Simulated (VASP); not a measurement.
# Rb2Ge (F-43m) in VASP: a series of runs, part 2 of 2

VASP 6.6.1. Earlier steps stand in the parts before.

## (4) Single point, PBE

This run uses another cell than the first one, of 48.42 Å³/atom.

Input file INCAR:

```
PREC = Accurate
ENCUT = 500
EDIFF = 1E-6
ISMEAR = 0
SIGMA = 0.2
LREAL = F
LASPH = T
NELM = 120
ALGO = Normal
ISIF = 2
LWAVE = F
LCHARG = F
GGA = PE
NBANDS = 23
GGA_COMPAT = F
```

Input file KPOINTS:

```
Automatic mesh
0
Gamma
  4 4 4
```

Input file POSCAR:

```
Rb2Ge
1.0
    0.0000000000      4.1723385067      4.1723385067
    4.1723385067      0.0000000000      4.1723385067
    4.1723385067      4.1723385067      0.0000000000
Rb Ge
2 1
Direct
    0.2500000000      0.2500000000      0.2500000000
    0.5000000000      0.5000000000      0.5000000000
    0.7500000000      0.7500000000      0.7500000000
```

The run is started by

```console
$ cat potpaw_PBE.64/Rb_sv/POTCAR potpaw_PBE.64/Ge_d/POTCAR > POTCAR
$ mpirun -np 1 vasp_std > vasp.out
```

Wall time 43 s (1 thread of Intel Xeon 8481C, shared host); peak memory 0.3 GiB.

It converged, with:

```
Free energy            : -4.9697 eV
Pressure               : 0.3 GPa
Band gap on the k mesh : zero (bands 16 and 17 overlap by 0.27 eV)
```

Levels at points of the mesh, in eV from the Fermi level:
```csv
k point,band 12,band 13,band 14,band 15,band 16,band 17,band 18,band 19
"(0.00, 0.00, 0.00)",-11.96,-11.96,-7.17,0.21,0.21,0.21,0.89,3.03
"(0.50, 0.00, 0.00)",-11.90,-11.90,-6.97,-0.99,-0.02,-0.02,2.76,3.78
"(0.50, 0.50, 0.00)",-11.85,-11.85,-6.96,-0.75,0.18,0.18,2.11,2.16
```

## (5) Single point, PBE

This run uses another cell than the first one, of 48.65 Å³/atom.

Input file INCAR:

```
SYSTEM = Rb2Ge
ALGO = Normal
EDIFF = 1E-6
ENCUT = 500
GGA = PE
GGA_COMPAT = .False.
ISIF = 2
ISMEAR = 0
LASPH = .True.
LCHARG = .True.
LELF = .True.
LREAL = .False.
LVHAR = .True.
LWAVE = .False.
NBANDS = 23
NELM = 120
PREC = Accurate
SIGMA = 0.2
```

Input file KPOINTS:

```
k-points
0
Gamma
  5 5 5
  0 0 0
```

Input file POSCAR:

```
Rb2Ge
1.0
    0.0000000000      4.1789887940      4.1789887940
    4.1789887940      0.0000000000      4.1789887940
    4.1789887940      4.1789887940      0.0000000000
Rb Ge
2 1
Direct
    0.0000000000      0.0000000000      0.0000000000
    0.2500000000      0.2500000000      0.2500000000
    0.7500000000      0.7500000000      0.7500000000
```

The run is started by

```console
$ cat potpaw_PBE.64/Rb_sv/POTCAR potpaw_PBE.64/Ge_d/POTCAR > POTCAR
$ mpirun -np 1 vasp_std > vasp.out
```

Wall time 44 s (1 thread of Intel Xeon (Emerald Rapids), shared host); peak memory 0.32 GiB.

Results (log left out):

```
Free energy            : -4.9621 eV
Pressure               : 0.2 GPa
Band gap on the k mesh : zero (bands 16 and 17 overlap by 0.22 eV)
```

Levels at points of the mesh, in eV from the Fermi level:
```tsv
k point	band 11	band 12	band 13	band 14	band 15	band 16	band 17	band 18	band 19	band 20
(0.00, 0.00, 0.00)	-11.96	-11.96	-11.96	-7.17	0.21	0.21	0.21	0.87	3.03	3.03
```

## (6) Single point, PBE

This run uses another cell than the first one, of 46.83 Å³/atom.

Input file INCAR:

```
SYSTEM = Rb2Ge
PREC = Accurate
ENCUT = 500
EDIFF = 1E-6
ISMEAR = 0
SIGMA = 0.2
LREAL = .FALSE.
LASPH = .TRUE.
NELM = 120
ALGO = Normal
ISIF = 2
LWAVE = .FALSE.
LCHARG = .FALSE.
GGA = PE
NBANDS = 23
GGA_COMPAT = .FALSE.
```

Input file KPOINTS:

```
Automatic mesh
0
G
  5 5 5
  0 0 0
```

Input file POSCAR:

```
Rb2Ge
1.0
    0.0000000000      4.1260598939      4.1260598939
    4.1260598939      0.0000000000      4.1260598939
    4.1260598939      4.1260598939      0.0000000000
Rb Ge
2 1
Direct
    0.2500000000      0.2500000000      0.2500000000
    0.5000000000      0.5000000000      0.5000000000
    0.0000000000      0.0000000000      0.0000000000
```

Potentials or basis: VASP PAW PBE potentials, release 64 (Rb_sv, Ge_d).

The run is started by

```console
$ cat potpaw_PBE.64/Rb_sv/POTCAR potpaw_PBE.64/Ge_d/POTCAR > POTCAR
$ mpirun -np 1 vasp_std > vasp.out
```

OUTCAR:

```text
SYSTEM = Rb2Ge
   PREC = Accurate
   ENCUT = 500
   EDIFF = 1E-6
   ISMEAR = 0
   LREAL = .FALSE.
   LASPH = .TRUE.
   NELM = 120
   ISIF = 2
   GGA = PE

 ion  position               nearest neighbor table
   1  0.250  0.250  0.250-   2 3.57   3 3.57   3 3.57   3 3.57   3 3.57   2 3.57   2 3.57   2 3.57

   2  0.500  0.500  0.500-   1 3.57   1 3.57   1 3.57   1 3.57   3 4.13   3 4.13   3 4.13   3 4.13
                             3 4.13   3 4.13
   3  0.000  0.000  0.000-   1 3.57   1 3.57   1 3.57   1 3.57   2 4.13   2 4.13   2 4.13   2 4.13
                             2 4.13   2 4.13

  LATTYP: Found a face centered cubic cell.
 ALAT       =     8.2521197878

  Lattice vectors:

 A1 = (   0.0000000000,   4.1260598939,   4.1260598939)
 A2 = (   4.1260598939,   0.0000000000,   4.1260598939)
 A3 = (   4.1260598939,   4.1260598939,   0.0000000000)

Analysis of symmetry for initial positions (statically):
=====================================================================
 Subroutine PRICEL returns:
 Original cell was already a primitive cell.

 Routine SETGRP: Setting up the symmetry group for a
 face centered cubic supercell.

 Subroutine GETGRP returns: Found 24 space group operations
 (whereof 24 operations were pure point group operations)
 out of a pool of 48 trial point group operations.

The static configuration has the point symmetry T_d .

Analysis of symmetry for dynamics (positions and initial velocities):
=====================================================================
 Subroutine PRICEL returns:
 Original cell was already a primitive cell.

 Routine SETGRP: Setting up the symmetry group for a
 face centered cubic supercell.

 Subroutine GETGRP returns: Found 24 space group operations
 (whereof 24 operations were pure point group operations)
 out of a pool of 48 trial point group operations.

The dynamic configuration has the point symmetry T_d .

 Subroutine INISYM returns: Found 24 space group operations
 (whereof 24 operations are pure point group operations),
 and found     1 'primitive' translations

----------------------------------------------------------------------------------------

                                     Primitive cell

  volume of cell :     140.4871

  direct lattice vectors                    reciprocal lattice vectors
     0.000000000  4.126059894  4.126059894    -0.121180984  0.121180984  0.121180984
     4.126059894  0.000000000  4.126059894     0.121180984 -0.121180984  0.121180984
     4.126059894  4.126059894  0.000000000     0.121180984  0.121180984 -0.121180984

  length of vectors
     5.835129861  5.835129861  5.835129861     0.209891622  0.209891622  0.209891622

  position of ions in fractional coordinates (direct lattice)
     0.250000000  0.250000000  0.250000000
     0.500000000  0.500000000  0.500000000
     0.000000000  0.000000000  0.000000000

  ion indices of the primitive-cell ions
   primitive index   ion index
                 1           1
                 2           2
                 3           3

----------------------------------------------------------------------------------------

 KPOINTS: Automatic mesh

Automatic generation of k-mesh.
 Grid dimensions read from file:
 generate k-points for:    5    5    5

 Generating k-lattice:

  Cartesian coordinates                     Fractional coordinates (reciprocal lattice)
    -0.024236197  0.024236197  0.024236197     0.200000000  0.000000000  0.000000000
     0.024236197 -0.024236197  0.024236197     0.000000000  0.200000000  0.000000000
     0.024236197  0.024236197 -0.024236197     0.000000000  0.000000000  0.200000000

  Length of vectors
     0.041978324  0.041978324  0.041978324

  Shift w.r.t. Gamma in fractional coordinates (k-lattice)
     0.000000000  0.000000000  0.000000000

 Subroutine IBZKPT returns following result:
 ===========================================

 Found     10 irreducible k-points:

 Following reciprocal coordinates:
            Coordinates               Weight
  0.000000  0.000000  0.000000      1.000000
  0.200000  0.000000  0.000000      8.000000
  0.400000  0.000000  0.000000      8.000000
  0.200000  0.200000  0.000000      6.000000
  0.400000  0.200000  0.000000     24.000000
 -0.400000  0.200000  0.000000     24.000000
 -0.200000  0.200000  0.000000     12.000000
  0.400000  0.400000  0.000000      6.000000
 -0.400000  0.400000  0.000000     12.000000
 -0.400000  0.400000  0.200000     24.000000
   k-points           NKPTS =     10   k-points in BZ     NKDIM =     10   number of bands    NBANDS=     23
   number of dos      NEDOS =    301   number of ions     NIONS =      3
   total plane-waves  NPLWV = 110592
   dimension x,y,z NGX =    48 NGY =   48 NGZ =   48
   dimension x,y,z NGXF=    96 NGYF=   96 NGZF=   96
   ions per type =               2   1
   NGX,Y,Z   is equivalent  to a cutoff of  13.68, 13.68, 13.68 a.u.
   NGXF,Y,Z  is equivalent  to a cutoff of  27.35, 27.35, 27.35 a.u.
 SYSTEM =  Rb2Ge
   PREC   = accura    normal or accurate (medium, high low for compatibility)
   ISTART =      0    job   : 0-new  1-cont  2-samecut
   ICHARG =      2    charge: 1-file 2-atom 10-const
   ISPIN  =      1    spin polarized calculation?
   LNONCOLLINEAR =      F non collinear calculations
   LSORBIT =      F    spin-orbit coupling
   LASPH  =      T    aspherical Exc in radial PAW
   ENCUT  =  500.0 eV  36.75 Ry    6.06 a.u.  10.64 10.64 10.64*2*pi/ulx,y,z
   NELM   =    120;   NELMIN=  2; NELMDL= -5     # of ELM steps
   EDIFF  = 0.1E-05   stopping-criterion for ELM
   LREAL  =      F    real-space projection
   EDIFFG = 0.1E-04   stopping-criterion for IOM
   NSW    =      0    number of steps for IOM
   IBRION =     -1    ionic relax: 0-MD 1-quasi-New 2-CG
   NFREE  =      0    steps in history (QN), initial steepest desc. (CG)
   ISIF   =      2    stress and relaxation
   ISYM   =      2    0-nonsym 1-usesym 2-fastsym
   POTIM  = 0.5000    time-step for ionic-motion
   TEBEG  =    0.0;   TEEND  =   0.0 temperature during run
   PSTRESS=    0.0 pullay stress
   NELECT =      32.0000    total number of electrons
   NUPDOWN=      -1.0000    fix difference up-down
   EMIN   =  10.00;   EMAX   =-10.00  energy-range for DOS
   EFERMI =   0.00;   METHOD = LEGACY
   ISMEAR =     0;   SIGMA  =   0.20  broadening in eV -4-tet -1-fermi 0-gaus
   EFERMI_NEDOS =   21; number of points for ismear=-14 and -15
   IALGO  =     38    algorithm
   IMIX   =      4    mixing-type and parameters
     AMIX     =   0.40;   BMIX     =  1.00
     AMIX_MAG =   1.60;   BMIX_MAG =  1.00
  volume/ion in A,a.u.               =      46.83       316.02
  Fermi-wavevector in a.u.,A,eV,Ry     =   0.999799  1.889346 13.600353  0.999598
  Thomas-Fermi vector in A             =   2.132113
   LORBIT       =      0    0 simple, 1 ext, 2 COOP (PROOUT), +10 PAW based schemes
   GGA     = PE    functional components
   LHFCALC =     F    Hartree Fock is set to
   AEXX    =    0.0000 exact exchange contribution
   IVDW    =     0    specifies the selected vdW correction
   LEPSILON=     F    determine dielectric tensor
   LRPA    =     F    only Hartree local field effects (RPA)
 non-spin polarized calculation
 Gauss-broadening in eV      SIGMA  =   0.20
  energy-cutoff  :      500.00
  volume of cell :      140.49
 maximum number of plane-waves:      3584
 NGX is ok and might be reduce to    48

 number of electron      32.0000001 magnetization

 Free energy of the ion-electron system (eV)
  ---------------------------------------------------
  ext. energy  EPLUGINS =         0.00000000
  ---------------------------------------------------
  free energy    TOTEN  =        -4.94694165 eV

  energy without entropy =       -4.78720736  energy(sigma->0) =       -4.86707450

 E-fermi :   0.7296     XC(G=0):  -7.1834

 val. band max:        0.7286197287   @ k =  -0.4000   0.2000   0.0000
 cond. band min:       0.7550380115   @ k =  -0.2000   0.2000   0.0000
 fundamental gap:      0.0264182828
 Fermi energy:         0.7295872064

 k-point     1 :       0.0000    0.0000    0.0000
  band No.  band energies     occupation
      1     -27.5307      2.00000
      2     -27.1403      2.00000
      3     -23.2024      2.00000
      4     -23.2024      2.00000
      5     -23.2024      2.00000
      6     -23.2020      2.00000
[... 249 lines left out ...]
     22       5.4582      0.00000
     23       5.5204      0.00000

------------------------ aborting loop because EDIFF is reached ----------------------------------------

  FORCE on cell =-STRESS in cart. coord.  units (eV):
  Direction    XX          YY          ZZ          XY          YZ          ZX
  --------------------------------------------------------------------------------------
  -------------------------------------------------------------------------------------
  Total        0.4992491      0.4992491      0.4992491     -0.0000000      0.0000000     -0.0000000
  in kB        5.6936570      5.6936570      5.6936570     -0.0000000      0.0000000     -0.0000000
  external PRESSURE =       5.6936570 kB  Pullay stress =       0.0000000 kB

 VOLUME and BASIS-vectors are now :
 -----------------------------------------------------------------------------
  energy-cutoff  :      500.00
  volume of cell :      140.49
      direct lattice vectors                 reciprocal lattice vectors
     0.000000000  4.126059894  4.126059894    -0.121180984  0.121180984  0.121180984
     4.126059894  0.000000000  4.126059894     0.121180984 -0.121180984  0.121180984
     4.126059894  4.126059894  0.000000000     0.121180984  0.121180984 -0.121180984

 POSITION                                       TOTAL-FORCE (eV/Angst)
 -----------------------------------------------------------------------------------
      2.06303      2.06303      2.06303         0.000000      0.000000      0.000000
      4.12606      4.12606      4.12606         0.000000      0.000000      0.000000
      0.00000      0.00000      0.00000        -0.000000     -0.000000     -0.000000
 -----------------------------------------------------------------------------------
    total drift:                               -0.000000     -0.000000     -0.000000

  FREE ENERGIE OF THE ION-ELECTRON SYSTEM (eV)
  ---------------------------------------------------
  free  energy   TOTEN  =        -4.9469416460 eV

  energy  without entropy=       -4.7872073561  energy(sigma->0) =       -4.86707450
```

OSZICAR:

```text
N       E                     dE             d eps       ncg     rms          rms(c)
DAV:   1     0.249870398811E+03    0.24987E+03   -0.14171E+04   538   0.178E+03
DAV:   2     0.273271209153E+02   -0.22254E+03   -0.21296E+03   520   0.496E+02
DAV:   3    -0.184038887309E+01   -0.29168E+02   -0.28718E+02   572   0.121E+02
DAV:   4    -0.523908809727E+01   -0.33987E+01   -0.33902E+01   801   0.326E+01
DAV:   5    -0.526910542202E+01   -0.30017E-01   -0.30006E-01   586   0.369E+00    0.340E+00
DAV:   6    -0.499387473989E+01    0.27523E+00   -0.37186E-01   567   0.261E+00    0.227E+00
DAV:   7    -0.494249660421E+01    0.51378E-01   -0.28102E-01   613   0.237E+00    0.100E+00
DAV:   8    -0.494746871451E+01   -0.49721E-02   -0.46669E-02   630   0.165E+00    0.120E-01
DAV:   9    -0.494700951284E+01    0.45920E-03   -0.77259E-03   611   0.680E-01    0.748E-02
DAV:  10    -0.494692888145E+01    0.80631E-04   -0.93957E-04   560   0.139E-01    0.193E-02
DAV:  11    -0.494694344333E+01   -0.14562E-04   -0.10485E-04   657   0.751E-02    0.136E-02
DAV:  12    -0.494694086479E+01    0.25785E-05   -0.12662E-05   610   0.210E-02    0.408E-03
DAV:  13    -0.494694164600E+01   -0.78121E-06   -0.30707E-06   549   0.106E-02
   1 F= -.49469416E+01 E0= -.48670745E+01  d E =-.159734E+00
```

Wall time 57 s (1 thread of AMD EPYC (Zen 3), shared host); peak memory 0.29 GiB.

Results:

* Free energy: -4.9469 eV
* Pressure: 0.6 GPa
* Band gap on the k mesh: zero (bands 16 and 17 overlap by 0.22 eV)

## (7) The runs side by side

| task | cell | k mesh | gap on the mesh (eV) | pressure (GPa) | relaxed volume (Å³/atom) |
| --- | --- | --- | --- | --- | --- |
| relaxation of cell and atoms | relaxed from a = 5.266 Å, angles 60.0°, 3 atoms | 5 × 5 × 5 | none | 0.1 | 49.38 |
| relaxation of cell and atoms | relaxed from a = 5.157 Å, angles 60.0°, 3 atoms | 5 × 5 × 5 | none | -0.1 | 51.12 |
| single point | a = 5.901 Å, angles 60.0°, 3 atoms | 4 × 4 × 4 | none | 0.3 | - |
| single point | a = 5.910 Å, angles 60.0°, 3 atoms | 5 × 5 × 5 | none | 0.2 | - |
| single point | a = 5.835 Å, angles 60.0°, 3 atoms | 5 × 5 × 5 | none | 0.6 | - |

Alike in all rows: level PBE; potentials or basis VASP PAW PBE potentials, release 64 (Rb_sv, Ge_d); no spin polarisation; cutoff (eV) 500; smearing gaussian 0.2 eV.

Caveats: the volume moved by over 15 % at a fixed basis, so the end points are rough (at least some runs).

Total energies depend on the potentials used, so only differences within one code and one set of settings carry meaning.

The gap in the log of VASP goes by the Fermi energy; the results here count the filled bands.